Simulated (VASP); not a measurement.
# CaF (P4/mmm) in VASP: relaxation of cell and atoms with PBE

Aim: the relaxation of cell and atoms of CaF with PBE.

Everything below comes from runs of VASP 6.6.1. Logs are shortened: lines on timing, memory, paths and dates and some standing lists are left out, and cuts for length are marked.

### Step 1. The cell of the first run

The structure is tetragonal, space group P4/mmm (No. 123). Conventional cell: a = 2.901 Å, b = 2.901 Å, c = 4.419 Å, α = 90.00°, β = 90.00°, γ = 90.00°. Within 3.0 Å of Ca (site symmetry 4/mmm) lie 2 F at 2.21 Å and 4 Ca at 2.90 Å. F (site symmetry 4/mmm) has 2 Ca at 2.21 Å and 4 F at 2.90 Å within 3.0 Å.

The cell was generated, and may not be a known phase.

### Step 2. Relaxation of cell and atoms, PBE

Contents of INCAR:

```
ALGO = Normal
EDIFF = 1E-7
EDIFFG = -0.04
ENCUT = 1350
GGA = PE
GGA_COMPAT = False
IBRION = 2
ISIF = 3
ISMEAR = 0
LASPH = True
LCHARG = False
LREAL = False
LWAVE = False
NELM = 120
NELMIN = 4
NSW = 90
PREC = Accurate
SIGMA = 0.1
```

Contents of KPOINTS:

```
k-points
0
Gamma
  6 6 4
```

Contents of POSCAR:

```
CaF
1.0
    2.9009947000      0.0000000000      0.0000000000
    0.0000000000      2.9009947000      0.0000000000
    0.0000000000      0.0000000000      4.4192152700
Ca F
1 1
Direct
    0.0000000000      0.0000000000      0.5000000000
    0.0000000000      0.0000000000      0.0000000000
```

Potentials or basis: VASP PAW PBE potentials, release 64 (Ca_sv, F_h).

Started as:

```sh
$ cat potpaw_PBE.64/Ca_sv/POTCAR potpaw_PBE.64/F_h/POTCAR > POTCAR
$ mpirun -np 1 vasp_std > vasp.out
```

OUTCAR:

```text
EDIFF = 1E-7
   EDIFFG = -0.04
   ENCUT = 1350
   GGA = PE
   IBRION = 2
   ISIF = 3
   ISMEAR = 0
   LASPH = True
   LREAL = False
   NELM = 120
   NELMIN = 4
   NSW = 90
   PREC = Accurate

 ion  position               nearest neighbor table
   1  0.000  0.000  0.500-   2 2.21   2 2.21
   2  0.000  0.000  0.000-   1 2.21   1 2.21

  LATTYP: Found a simple tetragonal cell.
 ALAT       =     2.9009947000
 C/A-ratio  =     1.5233448272

  Lattice vectors:

 A1 = (   2.9009947000,   0.0000000000,   0.0000000000)
 A2 = (   0.0000000000,   2.9009947000,   0.0000000000)
 A3 = (   0.0000000000,   0.0000000000,   4.4192152700)

Analysis of symmetry for initial positions (statically):
=====================================================================
 Subroutine PRICEL returns:
 Original cell was already a primitive cell.

 Routine SETGRP: Setting up the symmetry group for a
 simple tetragonal supercell.

 Subroutine GETGRP returns: Found 16 space group operations
 (whereof 16 operations were pure point group operations)
 out of a pool of 16 trial point group operations.

The static configuration has the point symmetry D_4h.

Analysis of symmetry for dynamics (positions and initial velocities):
=====================================================================
 Subroutine PRICEL returns:
 Original cell was already a primitive cell.

 Routine SETGRP: Setting up the symmetry group for a
 simple tetragonal supercell.

 Subroutine GETGRP returns: Found 16 space group operations
 (whereof 16 operations were pure point group operations)
 out of a pool of 16 trial point group operations.

The dynamic configuration has the point symmetry D_4h.

 Subroutine INISYM returns: Found 16 space group operations
 (whereof 16 operations are pure point group operations),
 and found     1 'primitive' translations

----------------------------------------------------------------------------------------

                                     Primitive cell

  volume of cell :      37.1911

  direct lattice vectors                    reciprocal lattice vectors
     2.900994700  0.000000000  0.000000000     0.344709351  0.000000000  0.000000000
     0.000000000  2.900994700  0.000000000     0.000000000  0.344709351  0.000000000
     0.000000000  0.000000000  4.419215270     0.000000000  0.000000000  0.226284519

  length of vectors
     2.900994700  2.900994700  4.419215270     0.344709351  0.344709351  0.226284519

  position of ions in fractional coordinates (direct lattice)
     0.000000000  0.000000000  0.500000000
     0.000000000  0.000000000  0.000000000

  ion indices of the primitive-cell ions
   primitive index   ion index
                 1           1
                 2           2

----------------------------------------------------------------------------------------

 KPOINTS: k-points

Automatic generation of k-mesh.
 Grid dimensions read from file:
 generate k-points for:    6    6    4

 Generating k-lattice:

  Cartesian coordinates                     Fractional coordinates (reciprocal lattice)
     0.057451558  0.000000000  0.000000000     0.166666667  0.000000000  0.000000000
     0.000000000  0.057451558  0.000000000     0.000000000  0.166666667  0.000000000
     0.000000000  0.000000000  0.056571130     0.000000000  0.000000000  0.250000000

  Length of vectors
     0.057451558  0.057451558  0.056571130

  Shift w.r.t. Gamma in fractional coordinates (k-lattice)
     0.000000000  0.000000000  0.000000000

 Subroutine IBZKPT returns following result:
 ===========================================

 Found     30 irreducible k-points:

 Following reciprocal coordinates:
            Coordinates               Weight
  0.000000  0.000000  0.000000      1.000000
  0.166667  0.000000  0.000000      4.000000
  0.333333  0.000000  0.000000      4.000000
  0.500000  0.000000  0.000000      2.000000
  0.166667  0.166667  0.000000      4.000000
  0.333333  0.166667  0.000000      8.000000
[... 16 lines left out ...]
  0.333333  0.000000  0.500000      4.000000
  0.500000  0.000000  0.500000      2.000000
 [... further k-points ...]
   k-points           NKPTS =     30   k-points in BZ     NKDIM =     30   number of bands    NBANDS=     12
   number of dos      NEDOS =    301   number of ions     NIONS =      2
   total plane-waves  NPLWV =  69984
   dimension x,y,z NGX =    36 NGY =   36 NGZ =   54
   dimension x,y,z NGXF=    72 NGYF=   72 NGZF=  108
   ions per type =               1   1
   NGX,Y,Z   is equivalent  to a cutoff of  20.63, 20.63, 20.31 a.u.
   NGXF,Y,Z  is equivalent  to a cutoff of  41.26, 41.26, 40.63 a.u.
 SYSTEM =  unknown system
   PREC   = accura    normal or accurate (medium, high low for compatibility)
   ISTART =      0    job   : 0-new  1-cont  2-samecut
   ICHARG =      2    charge: 1-file 2-atom 10-const
   ISPIN  =      1    spin polarized calculation?
   LNONCOLLINEAR =      F non collinear calculations
   LSORBIT =      F    spin-orbit coupling
   LASPH  =      T    aspherical Exc in radial PAW
   ENCUT  = 1350.0 eV  99.22 Ry    9.96 a.u.   8.69  8.69 13.24*2*pi/ulx,y,z
   NELM   =    120;   NELMIN=  4; NELMDL= -5     # of ELM steps
   EDIFF  = 0.1E-06   stopping-criterion for ELM
   LREAL  =      F    real-space projection
   EDIFFG = -.4E-01   stopping-criterion for IOM
   NSW    =     90    number of steps for IOM
   IBRION =      2    ionic relax: 0-MD 1-quasi-New 2-CG
   NFREE  =      1    steps in history (QN), initial steepest desc. (CG)
   ISIF   =      3    stress and relaxation
   ISYM   =      2    0-nonsym 1-usesym 2-fastsym
   POTIM  = 0.5000    time-step for ionic-motion
   TEBEG  =    0.0;   TEEND  =   0.0 temperature during run
   PSTRESS=    0.0 pullay stress
   NELECT =      17.0000    total number of electrons
   NUPDOWN=      -1.0000    fix difference up-down
   EMIN   =  10.00;   EMAX   =-10.00  energy-range for DOS
   EFERMI =   0.00;   METHOD = LEGACY
   ISMEAR =     0;   SIGMA  =   0.10  broadening in eV -4-tet -1-fermi 0-gaus
   EFERMI_NEDOS =   21; number of points for ismear=-14 and -15
   IALGO  =     38    algorithm
   IMIX   =      4    mixing-type and parameters
     AMIX     =   0.40;   BMIX     =  1.00
     AMIX_MAG =   1.60;   BMIX_MAG =  1.00
  volume/ion in A,a.u.               =      18.60       125.49
  Fermi-wavevector in a.u.,A,eV,Ry     =   1.261086  2.383107 21.637870  1.590339
  Thomas-Fermi vector in A             =   2.394563
   LORBIT       =      0    0 simple, 1 ext, 2 COOP (PROOUT), +10 PAW based schemes
   GGA     = PE    functional components
   LHFCALC =     F    Hartree Fock is set to
   AEXX    =    0.0000 exact exchange contribution
   IVDW    =     0    specifies the selected vdW correction
   LEPSILON=     F    determine dielectric tensor
   LRPA    =     F    only Hartree local field effects (RPA)
 conjugate gradient relaxation of ions
 non-spin polarized calculation
 Gauss-broadening in eV      SIGMA  =   0.10
  energy-cutoff  :     1350.00
  volume of cell :       37.19
 maximum number of plane-waves:      4222
 NGX is ok and might be reduce to    36

--------------------------------------- Ionic step        1  -------------------------------------------

 number of electron      16.9999999 magnetization

 Free energy of the ion-electron system (eV)
  ---------------------------------------------------
  ext. energy  EPLUGINS =         0.00000000
  ---------------------------------------------------
  free energy    TOTEN  =        -7.40922192 eV

  energy without entropy =       -7.39998345  energy(sigma->0) =       -7.40460269

 E-fermi :   3.2166     XC(G=0):  -9.0060

 val. band max:        3.2116589181   @ k =   0.3333   0.0000   0.0000
 cond. band min:       3.2709343172   @ k =   0.3333   0.0000   0.2500
 fundamental gap:      0.0592753991
 Fermi energy:         3.2165915425

 k-point     1 :       0.0000    0.0000    0.0000
  band No.  band energies     occupation
      1     -38.2030      2.00000
      2     -20.2839      2.00000
      3     -19.1099      2.00000
      4     -18.7757      2.00000
      5     -18.7757      2.00000
      6      -1.8485      2.00000
      7      -0.7287      2.00000
      8      -0.7287      2.00000
      9       0.8689      2.00000
     10       4.0263      0.00000
     11       7.3779      0.00000
     12       8.5538      0.00000
[... 331 lines left out ...]
 k-point    24 :       0.5000    0.0000    0.5000
  band No.  band energies     occupation
      1     -38.0358      2.00000
      2     -20.9033      2.00000
      3     -19.8797      2.00000
      4     -18.6683      2.00000
      5     -17.8765      2.00000
      6      -2.7122      2.00000
      7      -2.5836      2.00000
      8      -0.6850      2.00000
      9       4.2055      0.00000
     10       5.6145      0.00000
     11       5.8397      0.00000
     12       7.2271      0.00000

 [... further k-points ...]

------------------------ aborting loop because EDIFF is reached ----------------------------------------

  FORCE on cell =-STRESS in cart. coord.  units (eV):
  Direction    XX          YY          ZZ          XY          YZ          ZX
  --------------------------------------------------------------------------------------
  -------------------------------------------------------------------------------------
  Total        3.8836802      3.8836802     -2.9879973      0.0000000      0.0000000      0.0000000
  in kB      167.3073482    167.3073482   -128.7216953      0.0000000      0.0000000      0.0000000
  external PRESSURE =      68.6310004 kB  Pullay stress =       0.0000000 kB
[... 89 lines left out ...]
  FREE ENERGIE OF THE ION-ELECTRON SYSTEM (eV)
  ---------------------------------------------------
  free  energy   TOTEN  =        -7.9214260572 eV

  energy  without entropy=       -7.9110459277  energy(sigma->0) =       -7.91623599

[... ionic steps 4 to 8 ...]

--------------------------------------- Ionic step        9  -------------------------------------------

 number of electron      16.9999995 magnetization

------------------------ aborting loop because EDIFF is reached ----------------------------------------

  FORCE on cell =-STRESS in cart. coord.  units (eV):
  Direction    XX          YY          ZZ          XY          YZ          ZX
  --------------------------------------------------------------------------------------
  -------------------------------------------------------------------------------------
  Total        0.1271229      0.1271229      0.2398596      0.0000000      0.0000000      0.0000000
  in kB        3.2989576      3.2989576      6.2245787      0.0000000      0.0000000      0.0000000
  external PRESSURE =       4.2741646 kB  Pullay stress =       0.0000000 kB
[... 57 lines left out ...]
  energy  without entropy=       -8.5827618214  energy(sigma->0) =       -8.58541888

--------------------------------------- Ionic step       11  -------------------------------------------

 number of electron      16.9999992 magnetization

 Free energy of the ion-electron system (eV)
  ---------------------------------------------------
  ext. energy  EPLUGINS =         0.00000000
  ---------------------------------------------------
  free energy    TOTEN  =        -8.58863258 eV

  energy without entropy =       -8.58337393  energy(sigma->0) =       -8.58600326

 E-fermi :   1.1076     XC(G=0):  -6.9935

 val. band max:        1.0850650896   @ k =   0.3333   0.0000   0.5000
 cond. band min:       1.3699444185   @ k =   0.3333   0.1667   0.5000
 fundamental gap:      0.2848793289
 Fermi energy:         1.1076010706

 k-point     1 :       0.0000    0.0000    0.0000
  band No.  band energies     occupation
      1     -40.6979      2.00000
      2     -23.0688      2.00000
      3     -21.7593      2.00000
      4     -21.7593      2.00000
      5     -21.6376      2.00000
      6      -4.3433      2.00000
      7      -4.1769      2.00000
      8      -4.1769      2.00000
      9      -0.9406      2.00000
     10       2.4777      0.00000
     11       4.9223      0.00000
     12       4.9223      0.00000
[... 331 lines left out ...]
 k-point    24 :       0.5000    0.0000    0.5000
  band No.  band energies     occupation
      1     -40.6840      2.00000
      2     -23.9855      2.00000
      3     -21.8423      2.00000
      4     -21.7463      2.00000
      5     -20.2991      2.00000
      6      -5.6807      2.00000
      7      -4.7522      2.00000
      8      -4.3293      2.00000
      9       1.9400      0.00000
     10       2.5434      0.00000
     11       3.9055      0.00000
     12       4.1579      0.00000

 [... further k-points ...]

------------------------ aborting loop because EDIFF is reached ----------------------------------------

  FORCE on cell =-STRESS in cart. coord.  units (eV):
  Direction    XX          YY          ZZ          XY          YZ          ZX
  --------------------------------------------------------------------------------------
  -------------------------------------------------------------------------------------
  Total       -0.0262010     -0.0262010      0.0367845      0.0000000      0.0000000      0.0000000
  in kB       -0.6680257     -0.6680257      0.9378656      0.0000000      0.0000000      0.0000000
  external PRESSURE =      -0.1327286 kB  Pullay stress =       0.0000000 kB
[... 17 lines left out ...]
  FREE ENERGIE OF THE ION-ELECTRON SYSTEM (eV)
  ---------------------------------------------------
  free  energy   TOTEN  =        -8.5886325785 eV

  energy  without entropy=       -8.5833739342  energy(sigma->0) =       -8.58600326

 reached required accuracy - stopping structural energy minimisation
```

It took 8.1 min on 1 thread of Intel Xeon Platinum 8375C at 2.90GHz (Ice Lake), shared host; peak memory 0.32 GiB.

What came out:

```
Free energy                           : -8.5886 eV
Relaxed volume                        : 31.42 Å³/atom
Relaxed cell                          : a = 3.834 Å, b = 3.834 Å, c = 4.274 Å, α = 90.00°, β = 90.00°, γ = 90.00°
Space group after relaxing (to 0.1 Å) : P4/mmm (No. 123)
Energy gained by relaxing             : 589.7 meV/atom
Ionic steps                           : 11
Pressure after relaxing               : 0.0 GPa
Band gap on the k mesh                : zero (an odd number of electrons rules out a gap without spin polarisation)
```

Step by step:
```
step  energy change (eV)  largest force (eV/Å)  pressure (GPa)  volume (Å³)
   1              0.0000                0.0000            6.86        37.19
   2             -0.5336                0.0000           12.39        41.28
   3             -0.5122                0.0000           15.92        42.68
   4             -0.7679                0.0000           11.89        47.25
   5             -1.1045                0.0000            2.65        62.60
   6             -1.1713                0.0000            1.04        62.02
   7             -1.1782                0.0000            0.32        61.69
   8             -1.1783                0.0000            0.38        61.72
   9             -1.1783                0.0000            0.43        61.74
  10             -1.1789                0.0000            0.32        62.01
  11             -1.1794                0.0000           -0.01        62.84
```

Final structure:
```xyz
2
Lattice="3.8345 0.0000 0.0000 0.0000 3.8345 0.0000 0.0000 0.0000 4.2739" Properties=species:S:1:pos:R:3 pbc="T T T"
Ca    0.0000    0.0000    2.1370
F     3.8345    3.8345    4.2739
```

Levels at points of the mesh, in eV from the Fermi level:
```tsv
k point	band 4	band 5	band 6	band 7	band 8	band 9	band 10	band 11	band 12
(0.00, 0.00, 0.00)	-22.87	-22.75	-5.45	-5.28	-5.28	-2.05	1.37	3.81	3.81
(0.50, 0.00, 0.00)	-22.86	-22.74	-5.67	-5.42	-5.25	0.36	0.94	2.64	2.94
(0.50, 0.50, 0.00)	-22.95	-22.73	-5.57	-5.57	-5.40	0.41	2.96	2.96	3.55
(0.00, 0.00, 0.50)	-22.86	-21.41	-6.83	-5.47	-5.47	-1.22	1.56	2.08	3.89
(0.50, 0.00, 0.50)	-22.85	-21.41	-6.79	-5.86	-5.44	0.83	1.44	2.80	3.05
(0.50, 0.50, 0.50)	-22.94	-21.40	-6.75	-5.77	-5.77	0.90	3.52	3.52	3.89
```

Caveat: the k points lie up to 0.37 Å⁻¹ apart in the final cell, too coarse for converged energies and pressures of a metal; the volume moved by over 15 % at a fixed basis, so the end points are rough; an odd number of electrons without spin polarisation forces a metal; a magnetic or distorted state may lie lower.

The gap in the log of VASP goes by the Fermi energy; the results here count the filled bands.